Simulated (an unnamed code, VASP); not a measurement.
# Te2Mo in VASP and in the unnamed code

```
Mo Te
1.0
     3.56136    0.00000    0.00000
    -1.78068    3.08423    0.00000
     0.00000    0.00000   31.53418
Mo Te
1 2
Direct
  0.33333 0.66667 0.28540
  0.66667 0.33333 0.34214
  0.66667 0.33333 0.22867
```

Alike in both runs: task single point; functional r2SCAN; k mesh 12 × 12 × 1; no spin polarisation.

```csv
,VASP,unnamed code
version,VASP 6.6.1,unnamed code
potentials or method,"VASP PAW PBE potentials, release 64 (Mo_sv, Te)","plane waves, PAW"
plane-wave cutoff (eV),520,500
occupations,"gaussian, width 0.01 eV",fixed
valence electrons in the cell,26,46
```

```tsv
	VASP	unnamed code	unnamed code less VASP
gap on the k mesh at the Fermi level (eV)	1.12	1.12	-0.001
rms of the force components (eV/Å)	0.012	0.000	-0.0122
```

VASP's potentials were made for PBE, not for r2SCAN. Atom by atom the forces differ by 0.012 eV/Å (rms over components). VASP's potentials hold 26 valence electrons a cell and the unnamed code's 46, so a difference there can come from the potentials and not from the codes.

Spin-orbit coupling is off throughout.

How long it took:

- unnamed code: 19 s of wall time on 2 threads of an Intel Xeon Platinum 8488C (Sapphire Rapids), started by `dft run input.yaml --threads 2 --pin off --max-ram 2764MiB --backend cpu --events-out ev --progress --plain --runs-dir out`.

Each time is that of a single run on a host shared with other jobs, which can slow it. A run may also have computed things that aren't shown. The unnamed code was a development build. These times show the scale of the cost.
